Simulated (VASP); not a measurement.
# CsI (Fm-3m) in VASP: single point with LDA

Aim: the single point of CsI with LDA.

Program: VASP 6.6.1. These are calculated values, not measurements. Logs are shortened: lines on timing, memory, paths and dates and some standing lists are left out, and cuts for length are marked.

**1. The cell of the first run**

The structure is cubic, space group Fm-3m (No. 225). The conventional cell has a = 7.458 Å, b = 7.458 Å, c = 7.458 Å, α = 90.00°, β = 90.00°, γ = 90.00°. Within 4.9 Å of Cs (site symmetry m-3m) lie 6 I at 3.73 Å. I (site symmetry m-3m) has 6 Cs at 3.73 Å within 4.9 Å.

**2. Single point, LDA**

INCAR

```
SYSTEM = CsI
ALGO = Normal ; EDIFF = 1E-6
ENCUT = 500 ; GGA = CA
GGA_COMPAT = .False. ; ISIF = 2
ISMEAR = 0 ; LASPH = .True.
LCHARG = .False. ; LREAL = .False.
LWAVE = .False. ; NBANDS = 15
NELM = 120 ; PREC = Accurate
SIGMA = 0.01
```

KPOINTS

```
k-points
0
Gamma
  6 6 6
  0 0 0
```

POSCAR

```
CsI
1.0
    0.0000000000      3.7290861886      3.7290861886
    3.7290861886      0.0000000000      3.7290861886
    3.7290861886      3.7290861886      0.0000000000
Cs I
1 1
Direct
    0.0000000000      0.0000000000      0.0000000000
    0.5000000000      0.5000000000      0.5000000000
```

Potentials or basis: VASP PAW LDA potentials, release 64 (Cs_sv, I).

The run is started by

```
cat potpaw_LDA.64/Cs_sv/POTCAR potpaw_LDA.64/I/POTCAR > POTCAR
mpirun -np 1 vasp_std > vasp.out
```

OUTCAR:

```text
SYSTEM = CsI
   EDIFF = 1E-6
   ENCUT = 500
   GGA = CA
   ISIF = 2
   ISMEAR = 0
   LASPH = .True.
   LREAL = .False.
   NELM = 120
   PREC = Accurate

 ion  position               nearest neighbor table
   1  0.000  0.000  0.000-
   2  0.500  0.500  0.500-

  LATTYP: Found a face centered cubic cell.
 ALAT       =     7.4581723772

  Lattice vectors:

 A1 = (   0.0000000000,   3.7290861886,   3.7290861886)
 A2 = (   3.7290861886,   0.0000000000,   3.7290861886)
 A3 = (   3.7290861886,   3.7290861886,   0.0000000000)

Analysis of symmetry for initial positions (statically):
=====================================================================
 Subroutine PRICEL returns:
 Original cell was already a primitive cell.

 Routine SETGRP: Setting up the symmetry group for a
 face centered cubic supercell.

 Subroutine GETGRP returns: Found 48 space group operations
 (whereof 48 operations were pure point group operations)
 out of a pool of 48 trial point group operations.

The static configuration has the point symmetry O_h .

Analysis of symmetry for dynamics (positions and initial velocities):
=====================================================================
 Subroutine PRICEL returns:
 Original cell was already a primitive cell.

 Routine SETGRP: Setting up the symmetry group for a
 face centered cubic supercell.

 Subroutine GETGRP returns: Found 48 space group operations
 (whereof 48 operations were pure point group operations)
 out of a pool of 48 trial point group operations.

The dynamic configuration has the point symmetry O_h .

 Subroutine INISYM returns: Found 48 space group operations
 (whereof 48 operations are pure point group operations),
 and found     1 'primitive' translations

----------------------------------------------------------------------------------------

                                     Primitive cell

  volume of cell :     103.7140

  direct lattice vectors                    reciprocal lattice vectors
     0.000000000  3.729086189  3.729086189    -0.134081106  0.134081106  0.134081106
     3.729086189  0.000000000  3.729086189     0.134081106 -0.134081106  0.134081106
     3.729086189  3.729086189  0.000000000     0.134081106  0.134081106 -0.134081106

  length of vectors
     5.273724263  5.273724263  5.273724263     0.232235288  0.232235288  0.232235288

  position of ions in fractional coordinates (direct lattice)
     0.000000000  0.000000000  0.000000000
     0.500000000  0.500000000  0.500000000
[... 78 lines left out ...]
   PSTRESS=    0.0 pullay stress
   NELECT =      16.0000    total number of electrons
   NUPDOWN=      -1.0000    fix difference up-down
   EMIN   =  10.00;   EMAX   =-10.00  energy-range for DOS
   EFERMI =   0.00;   METHOD = LEGACY
   ISMEAR =     0;   SIGMA  =   0.01  broadening in eV -4-tet -1-fermi 0-gaus
   EFERMI_NEDOS =   21; number of points for ismear=-14 and -15
   IALGO  =     38    algorithm
   IMIX   =      4    mixing-type and parameters
     AMIX     =   0.40;   BMIX     =  1.00
     AMIX_MAG =   1.60;   BMIX_MAG =  1.00
  volume/ion in A,a.u.               =      51.86       349.95
  Fermi-wavevector in a.u.,A,eV,Ry     =   0.878016  1.659210 10.488895  0.770912
  Thomas-Fermi vector in A             =   1.998044
   LORBIT       =      0    0 simple, 1 ext, 2 COOP (PROOUT), +10 PAW based schemes
   GGA     = CA    functional components
   LHFCALC =     F    Hartree Fock is set to
   AEXX    =    0.0000 exact exchange contribution
   IVDW    =     0    specifies the selected vdW correction
   LEPSILON=     F    determine dielectric tensor
   LRPA    =     F    only Hartree local field effects (RPA)
 non-spin polarized calculation
 Gauss-broadening in eV      SIGMA  =   0.01
  energy-cutoff  :      500.00
  volume of cell :      103.71
 maximum number of plane-waves:      2685
 NGX is ok and might be reduce to    40
   NGX = 19   NGY = 19   NGZ = 19

 number of electron      15.9999998 magnetization

 Free energy of the ion-electron system (eV)
  ---------------------------------------------------
  ext. energy  EPLUGINS =         0.00000000
  ---------------------------------------------------
  free energy    TOTEN  =        -6.11455183 eV

  energy without entropy =       -6.11455183  energy(sigma->0) =       -6.11455183

 E-fermi :  -0.1723     XC(G=0):  -7.6241

 val. band max:       -0.2500637417   @ k =   0.0000   0.0000   0.0000
 cond. band min:       3.5825441715   @ k =   0.0000   0.0000   0.0000
 fundamental gap:      3.8326079132
 Fermi energy:        -0.1723040554

 k-point     1 :       0.0000    0.0000    0.0000
  band No.  band energies     occupation
      1     -19.9258      2.00000
      2     -10.6350      2.00000
      3      -6.7446      2.00000
      4      -6.7446      2.00000
      5      -6.7446      2.00000
      6      -0.2501      2.00000
      7      -0.2501      2.00000
      8      -0.2501      2.00000
      9       3.5825      0.00000
     10       5.1787      0.00000
     11       5.1787      0.00000
     12       5.1787      0.00000
     13       5.8841      0.00000
     14       5.8841      0.00000
[... 257 lines left out ...]
      2     -10.6248      2.00000
      3      -6.9983      2.00000
      4      -6.9087      2.00000
      5      -6.7453      2.00000
      6      -0.7244      2.00000
      7      -0.5140      2.00000
      8      -0.4195      2.00000
      9       4.4768      0.00000
     10       6.1904      0.00000
     11       6.3590      0.00000
     12       7.0249      0.00000
     13       7.8389      0.00000
     14       8.4058      0.00000
     15       9.2546      0.00000

------------------------ aborting loop because EDIFF is reached ----------------------------------------

  FORCE on cell =-STRESS in cart. coord.  units (eV):
  Direction    XX          YY          ZZ          XY          YZ          ZX
  --------------------------------------------------------------------------------------
  -------------------------------------------------------------------------------------
  Total        0.0294694      0.0294694      0.0294694      0.0000000     -0.0000000      0.0000000
  in kB        0.4552448      0.4552448      0.4552448      0.0000000     -0.0000000      0.0000000
  external PRESSURE =       0.4552448 kB  Pullay stress =       0.0000000 kB

 VOLUME and BASIS-vectors are now :
 -----------------------------------------------------------------------------
  energy-cutoff  :      500.00
  volume of cell :      103.71
      direct lattice vectors                 reciprocal lattice vectors
     0.000000000  3.729086189  3.729086189    -0.134081106  0.134081106  0.134081106
     3.729086189  0.000000000  3.729086189     0.134081106 -0.134081106  0.134081106
     3.729086189  3.729086189  0.000000000     0.134081106  0.134081106 -0.134081106

 POSITION                                       TOTAL-FORCE (eV/Angst)
 -----------------------------------------------------------------------------------
      0.00000      0.00000      0.00000         0.000000      0.000000      0.000000
      3.72909      3.72909      3.72909        -0.000000     -0.000000     -0.000000
 -----------------------------------------------------------------------------------
    total drift:                                0.000000     -0.000000     -0.000000

  FREE ENERGIE OF THE ION-ELECTRON SYSTEM (eV)
  ---------------------------------------------------
  free  energy   TOTEN  =        -6.1145518348 eV

  energy  without entropy=       -6.1145518348  energy(sigma->0) =       -6.11455183
```

stdout:

```text
POSCAR found type information on POSCAR CsI
 POSCAR found :  2 types and       2 ions
 scaLAPACK will be used
 LDA part: xc-table for (Slater(with rela. corr.)+CA(PZ))
 , standard interpolation
 POSCAR, INCAR and KPOINTS ok, starting setup
 FFT: planning ... GRIDC
 FFT: planning ... GRID_SOFT
 FFT: planning ... GRID
 WAVECAR not read
 entering main loop
```

It took 10 s on 1 thread of Intel Xeon 6975P-C (Granite Rapids), shared host; peak memory 0.19 GiB.

What came out:

- Free energy: -6.1146 eV
- Pressure: 0.0 GPa
- Band gap on the k mesh: 3.83 eV

Caveat: spin-orbit coupling is left out, which moves the levels of the heavy elements.
